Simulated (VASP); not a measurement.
# SnO2 (R-3m) in VASP: single point with LDA

Aim: the single point of SnO2 with LDA.

All numbers are computed with VASP 6.6.1; they aren't measurements. Logs are shortened: lines on timing, memory, paths and dates and some standing lists are left out, and cuts for length are marked.

### Step 1. The cell of the first run

It takes space group R-3m (No. 166, trigonal). The conventional cell has a = 3.234 Å, b = 3.234 Å, c = 14.402 Å, α = 90.00°, β = 90.00°, γ = 120.00°. Within 2.8 Å of Sn (site symmetry -3m) lie 6 O at 2.13 Å. O (site symmetry 3m) has 3 Sn at 2.13 Å and 3 O at 2.76 Å within 2.8 Å.

### Step 2. Single point, LDA

Input file INCAR:

```
SYSTEM = SnO2
ALGO = Normal
EDIFF = 1E-6
ENCUT = 600
GGA_COMPAT = .FALSE.
ISIF = 2
ISMEAR = 0
LASPH = .TRUE.
LCHARG = .FALSE.
LREAL = .FALSE.
LWAVE = .FALSE.
NBANDS = 20
NELM = 120
PREC = Accurate
SIGMA = 0.01
```

Input file KPOINTS:

```
k-points
0
G
  4 4 4
  0 0 0
```

Input file POSCAR:

```
SnO2
1.0
    5.1509550000      0.0000000000      0.0000000000
    4.1356132792      3.0706742284      0.0000000000
    4.1356132792      1.3674718942      2.7493746263
Sn O
1 2
Direct
    0.5000000000      0.5000000000      0.5000000000
    0.2371700000      0.2371700000      0.2371700000
    0.7628300000      0.7628300000      0.7628300000
```

Potentials or basis: VASP PAW LDA potentials, release 64 (Sn_d, O).

Launch:

```console
$ cat potpaw_LDA.64/Sn_d/POTCAR potpaw_LDA.64/O/POTCAR > POTCAR
$ mpirun -np 1 vasp_std > vasp.out
```

OUTCAR:

```text
SYSTEM = SnO2
   EDIFF = 1E-6
   ENCUT = 600
   ISIF = 2
   ISMEAR = 0
   LASPH = .TRUE.
   LREAL = .FALSE.
   NELM = 120
   PREC = Accurate

 ion  position               nearest neighbor table
   1  0.500  0.500  0.500-   2 2.13   3 2.13   2 2.13   3 2.13   2 2.13   3 2.13
   2  0.237  0.237  0.237-   1 2.13   1 2.13   1 2.13
   3  0.763  0.763  0.763-   1 2.13   1 2.13   1 2.13

  LATTYP: Found a trigonal (rhomboedric) cell.
 ALAT       =     5.1509550000
 COS(alpha) =     0.8028828206

  Lattice vectors:

 A1 = (   5.1509550000,   0.0000000000,   0.0000000000)
 A2 = (   4.1356132792,   3.0706742284,   0.0000000000)
 A3 = (   4.1356132792,   1.3674718942,   2.7493746263)

Analysis of symmetry for initial positions (statically):
=====================================================================
 Subroutine PRICEL returns:
 Original cell was already a primitive cell.

 Routine SETGRP: Setting up the symmetry group for a
 trigonal (rhombohedral) supercell.

 Subroutine GETGRP returns: Found 12 space group operations
 (whereof 12 operations were pure point group operations)
 out of a pool of 12 trial point group operations.

The static configuration has the point symmetry D_3d.

Analysis of symmetry for dynamics (positions and initial velocities):
=====================================================================
 Subroutine PRICEL returns:
 Original cell was already a primitive cell.

 Routine SETGRP: Setting up the symmetry group for a
 trigonal (rhombohedral) supercell.

 Subroutine GETGRP returns: Found 12 space group operations
 (whereof 12 operations were pure point group operations)
 out of a pool of 12 trial point group operations.

The dynamic configuration has the point symmetry D_3d.

 Subroutine INISYM returns: Found 12 space group operations
 (whereof 12 operations are pure point group operations),
 and found     1 'primitive' translations

----------------------------------------------------------------------------------------

                                     Primitive cell

  volume of cell :      43.4866

  direct lattice vectors                    reciprocal lattice vectors
     5.150955000  0.000000000  0.000000000     0.194138757 -0.261467926 -0.161976028
     4.135613279  3.070674228  0.000000000     0.000000000  0.325661378 -0.161976028
     4.135613279  1.367471894  2.749374626     0.000000000  0.000000000  0.363719076

  length of vectors
     5.150955000  5.150955000  5.150955000     0.363719076  0.363719076  0.363719076

  position of ions in fractional coordinates (direct lattice)
     0.500000000  0.500000000  0.500000000
     0.237170000  0.237170000  0.237170000
     0.762830000  0.762830000  0.762830000

  ion indices of the primitive-cell ions
   primitive index   ion index
                 1           1
                 2           2
                 3           3

----------------------------------------------------------------------------------------

 KPOINTS: k-points

Automatic generation of k-mesh.
 Grid dimensions read from file:
 generate k-points for:    4    4    4

 Generating k-lattice:

  Cartesian coordinates                     Fractional coordinates (reciprocal lattice)
     0.048534689 -0.065366981 -0.040494007     0.250000000  0.000000000  0.000000000
     0.000000000  0.081415344 -0.040494007     0.000000000  0.250000000  0.000000000
     0.000000000  0.000000000  0.090929769     0.000000000  0.000000000  0.250000000

  Length of vectors
     0.090929769  0.090929769  0.090929769

  Shift w.r.t. Gamma in fractional coordinates (k-lattice)
     0.000000000  0.000000000  0.000000000

 Subroutine IBZKPT returns following result:
 ===========================================

 Found     13 irreducible k-points:

 Following reciprocal coordinates:
            Coordinates               Weight
  0.000000  0.000000  0.000000      1.000000
  0.250000  0.000000 -0.000000      6.000000
  0.500000  0.000000 -0.000000      3.000000
  0.250000  0.250000 -0.000000      6.000000
  0.500000  0.250000 -0.000000     12.000000
 -0.250000  0.250000  0.000000      6.000000
  0.500000  0.500000 -0.000000      3.000000
  0.250000  0.250000  0.250000      2.000000
  0.500000  0.250000  0.250000      6.000000
 -0.250000  0.250000  0.250000      6.000000
  0.500000  0.500000  0.250000      6.000000
 -0.250000  0.500000  0.250000      6.000000
  0.500000  0.500000  0.500000      1.000000
   k-points           NKPTS =     13   k-points in BZ     NKDIM =     13   number of bands    NBANDS=     20
   number of dos      NEDOS =    301   number of ions     NIONS =      3
   total plane-waves  NPLWV =  74088
   dimension x,y,z NGX =    42 NGY =   42 NGZ =   42
   dimension x,y,z NGXF=    84 NGYF=   84 NGZF=   84
   ions per type =               1   2
   NGX,Y,Z   is equivalent  to a cutoff of  13.56, 13.56, 13.56 a.u.
   NGXF,Y,Z  is equivalent  to a cutoff of  27.11, 27.11, 27.11 a.u.
 SYSTEM =  SnO2
   PREC   = accura    normal or accurate (medium, high low for compatibility)
   ISTART =      0    job   : 0-new  1-cont  2-samecut
   ICHARG =      2    charge: 1-file 2-atom 10-const
   ISPIN  =      1    spin polarized calculation?
   LNONCOLLINEAR =      F non collinear calculations
   LSORBIT =      F    spin-orbit coupling
   LASPH  =      T    aspherical Exc in radial PAW
   ENCUT  =  600.0 eV  44.10 Ry    6.64 a.u.  10.29 10.29 10.29*2*pi/ulx,y,z
   NELM   =    120;   NELMIN=  2; NELMDL= -5     # of ELM steps
   EDIFF  = 0.1E-05   stopping-criterion for ELM
   LREAL  =      F    real-space projection
[... 7 lines left out ...]
   TEBEG  =    0.0;   TEEND  =   0.0 temperature during run
   PSTRESS=    0.0 pullay stress
   NELECT =      26.0000    total number of electrons
   NUPDOWN=      -1.0000    fix difference up-down
   EMIN   =  10.00;   EMAX   =-10.00  energy-range for DOS
   EFERMI =   0.00;   METHOD = LEGACY
   ISMEAR =     0;   SIGMA  =   0.01  broadening in eV -4-tet -1-fermi 0-gaus
   EFERMI_NEDOS =   21; number of points for ismear=-14 and -15
   IALGO  =     38    algorithm
   IMIX   =      4    mixing-type and parameters
     AMIX     =   0.40;   BMIX     =  1.00
     AMIX_MAG =   1.60;   BMIX_MAG =  1.00
  volume/ion in A,a.u.               =      14.50        97.82
  Fermi-wavevector in a.u.,A,eV,Ry     =   1.379158  2.606231 25.879340  1.902078
  Thomas-Fermi vector in A             =   2.504154
   LORBIT       =      0    0 simple, 1 ext, 2 COOP (PROOUT), +10 PAW based schemes
   GGA     = CA    functional components
   LHFCALC =     F    Hartree Fock is set to
   AEXX    =    0.0000 exact exchange contribution
   IVDW    =     0    specifies the selected vdW correction
   LEPSILON=     F    determine dielectric tensor
   LRPA    =     F    only Hartree local field effects (RPA)
 non-spin polarized calculation
 Gauss-broadening in eV      SIGMA  =   0.01
  energy-cutoff  :      600.00
  volume of cell :       43.49
 maximum number of plane-waves:      1466
 NGX is ok and might be reduce to    42
   NGX = 21   NGY = 21   NGZ = 21

 number of electron      26.0000002 magnetization

 Free energy of the ion-electron system (eV)
  ---------------------------------------------------
  ext. energy  EPLUGINS =         0.00000000
  ---------------------------------------------------
  free energy    TOTEN  =       -20.42852885 eV

  energy without entropy =      -20.42852885  energy(sigma->0) =      -20.42852885

 E-fermi :   3.0943     XC(G=0): -10.5604

 val. band max:        2.9736448044   @ k =   0.5000   0.5000  -0.0000
 cond. band min:       4.7611511609   @ k =   0.0000   0.0000   0.0000
 fundamental gap:      1.7875063565
 Fermi energy:         3.0943266572

 k-point     1 :       0.0000    0.0000    0.0000
  band No.  band energies     occupation
      1     -16.9073      2.00000
      2     -16.7203      2.00000
      3     -16.7203      2.00000
      4     -16.5243      2.00000
      5     -16.5243      2.00000
      6     -14.7337      2.00000
[... 12 lines left out ...]
     19      19.9129      0.00000
     20      19.9141      0.00000

 k-point     2 :       0.2500    0.0000   -0.0000
  band No.  band energies     occupation
      1     -17.1268      2.00000
      2     -16.7016      2.00000
      3     -16.6336      2.00000
      4     -16.5814      2.00000
      5     -16.5014      2.00000
      6     -14.2503      2.00000
[... 12 lines left out ...]
     19      16.0618      0.00000
     20      19.6755      0.00000

 k-point     3 :       0.5000    0.0000   -0.0000
  band No.  band energies     occupation
      1     -17.4627      2.00000
      2     -16.6762      2.00000
      3     -16.6228      2.00000
      4     -16.4878      2.00000
      5     -16.3977      2.00000
      6     -13.4631      2.00000
[... 12 lines left out ...]
     19      15.8694      0.00000
     20      16.0838      0.00000

 k-point     4 :       0.2500    0.2500   -0.0000
  band No.  band energies     occupation
      1     -17.1259      2.00000
      2     -16.7010      2.00000
      3     -16.6334      2.00000
      4     -16.5819      2.00000
      5     -16.5013      2.00000
      6     -14.2476      2.00000
[... 12 lines left out ...]
     19      15.6737      0.00000
     20      20.5179      0.00000

 k-point     5 :       0.5000    0.2500   -0.0000
  band No.  band energies     occupation
      1     -17.2528      2.00000
      2     -16.8851      2.00000
      3     -16.5942      2.00000
      4     -16.5692      2.00000
      5     -16.4546      2.00000
      6     -13.1844      2.00000
[... 12 lines left out ...]
     19      16.4533      0.00000
     20      17.7624      0.00000
[... 100 lines left out ...]
      6     -13.4781      2.00000
[... 12 lines left out ...]
     19      15.6752      0.00000
     20      17.5537      0.00000

 k-point    11 :       0.5000    0.5000    0.2500
  band No.  band energies     occupation
      1     -17.1283      2.00000
      2     -16.7024      2.00000
      3     -16.6331      2.00000
      4     -16.5822      2.00000
      5     -16.5013      2.00000
      6     -14.1847      2.00000
[... 12 lines left out ...]
     19      15.5134      0.00000
     20      18.6883      0.00000

 k-point    12 :      -0.2500    0.5000    0.2500
  band No.  band energies     occupation
      1     -17.2540      2.00000
      2     -16.8851      2.00000
      3     -16.5944      2.00000
      4     -16.5688      2.00000
      5     -16.4541      2.00000
      6     -13.1602      2.00000
[... 12 lines left out ...]
     19      16.6873      0.00000
     20      18.2708      0.00000

 k-point    13 :       0.5000    0.5000    0.5000
  band No.  band energies     occupation
      1     -16.9082      2.00000
      2     -16.7200      2.00000
      3     -16.7200      2.00000
      4     -16.5242      2.00000
      5     -16.5242      2.00000
      6     -14.6284      2.00000
[... 12 lines left out ...]
     19      19.0776      0.00000
     20      20.1157      0.00000

------------------------ aborting loop because EDIFF is reached ----------------------------------------

  FORCE on cell =-STRESS in cart. coord.  units (eV):
  Direction    XX          YY          ZZ          XY          YZ          ZX
  --------------------------------------------------------------------------------------
  -------------------------------------------------------------------------------------
  Total       -2.0687573     -2.4423304     -2.4705899      0.1386882      0.0284086      0.0859155
  in kB      -76.2192576    -89.9828158    -91.0239815      5.1096900      1.0466594      3.1653874
  external PRESSURE =     -85.7420183 kB  Pullay stress =       0.0000000 kB

 VOLUME and BASIS-vectors are now :
 -----------------------------------------------------------------------------
  energy-cutoff  :      600.00
  volume of cell :       43.49
      direct lattice vectors                 reciprocal lattice vectors
     5.150955000  0.000000000  0.000000000     0.194138757 -0.261467926 -0.161976028
     4.135613279  3.070674228  0.000000000     0.000000000  0.325661378 -0.161976028
     4.135613279  1.367471894  2.749374626     0.000000000  0.000000000  0.363719076

 POSITION                                       TOTAL-FORCE (eV/Angst)
 -----------------------------------------------------------------------------------
      6.71109      2.21907      1.37469         0.000000      0.000000      0.000000
      3.18334      1.05260      0.65207        -0.584573     -0.193293     -0.119743
     10.23884      3.38555      2.09731         0.584573      0.193293      0.119743
 -----------------------------------------------------------------------------------
    total drift:                               -0.000000     -0.000000     -0.000000

  FREE ENERGIE OF THE ION-ELECTRON SYSTEM (eV)
  ---------------------------------------------------
  free  energy   TOTEN  =       -20.4285288503 eV

  energy  without entropy=      -20.4285288503  energy(sigma->0) =      -20.42852885
```

Run time: 11 s. Hardware: 1 thread of Intel Xeon 6975P-C (Granite Rapids), shared host; peak memory 0.2 GiB.

Results:

```
Free energy            : -20.4285 eV
Pressure               : -8.6 GPa
Largest force          : 0.627 eV/Å
Band gap on the k mesh : 1.79 eV, indirect (least direct gap 1.89 eV)
```

Forces on the atoms (eV/Å):
```
Sn   0.000  0.000  0.000
O   -0.585 -0.193 -0.120
O    0.585  0.193  0.120
```

Levels at points of the mesh, in eV from the valence-band top:
| k point | band 10 | band 11 | band 12 | band 13 | band 14 | band 15 | band 16 | band 17 |
| --- | --- | --- | --- | --- | --- | --- | --- | --- |
| (0.00, 0.00, 0.00) | -1.27 | -0.88 | -0.88 | -0.11 | 1.79 | 5.51 | 10.76 | 10.76 |
| (0.50, 0.00, 0.00) | -2.97 | -1.46 | -0.59 | -0.55 | 5.16 | 7.51 | 9.79 | 12.10 |
| (0.50, 0.50, 0.00) | -3.06 | -1.12 | -0.44 | 0.00 | 4.88 | 6.70 | 10.48 | 10.97 |
| (0.50, 0.50, 0.50) | -1.34 | -1.31 | -0.83 | -0.83 | 3.07 | 5.47 | 10.94 | 10.94 |

Caveat: the k points lie up to 0.57 Å⁻¹ apart; spin-orbit coupling is left out, which moves the levels of the heavy elements.
